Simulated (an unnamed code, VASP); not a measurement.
## TiSi2 in VASP and in the unnamed code

```
Ti Si
1.0
     6.72764    0.45471   -0.29682
     0.46127    6.31912   -0.36180
    -0.27744   -0.36310    6.68584
Ti Si
6 12
Direct
  0.49030 0.28930 0.88309
  0.50707 0.76863 0.78906
  0.21290 0.46749 0.55597
  0.76912 0.84268 0.36077
  0.13889 0.97097 0.63732
  0.13652 0.70226 0.07678
  0.27609 0.02692 0.01008
  0.62054 0.45589 0.55581
  0.39926 0.74327 0.38273
  0.89797 0.69338 0.71061
  0.06652 0.11388 0.29875
  0.32730 0.35819 0.21151
  0.45436 0.09234 0.51549
  0.77784 0.94065 0.00570
  0.77480 0.53948 0.04640
  0.78362 0.10785 0.69240
  0.07204 0.33817 0.85642
  0.71226 0.26085 0.25182
```

Alike in both runs: task single point; functional PBE; k mesh 5 × 5 × 5; occupations gaussian, width 0.1 eV; no spin polarisation.

```csv
,VASP,unnamed code
version,VASP 6.6.1,unnamed code
potentials or method,"VASP PAW PBE potentials, release 64 (Ti_sv, Si)","scalar-relativistic, plane waves, PAW"
plane-wave cutoff (eV),520,420
valence electrons in the cell,120,120
```

```tsv
	VASP	unnamed code	unnamed code less VASP
gap on the k mesh at the Fermi level (eV)	none	none	-
rms of the force components (eV/Å)	0.026	0.025	-0.0004
```

Atom by atom the forces differ by 0.005 eV/Å (rms over components). A gap of «none» marks a metal or a gap that the smearing closes. With one functional, cell and mesh, what is left measures potentials, basis and numerics.

Time and hardware:

- unnamed code: 190 s of wall time on 2 threads of an AMD EPYC (Zen 3), started by `dft run input.yaml --threads 2 --pin off --max-ram 5120MiB --backend cpu --events-out ev --progress --plain --runs-dir out`.

Each time is that of a single run on a shared host, so it is rough. A time includes anything else that the run computed. The unnamed code was a development build.
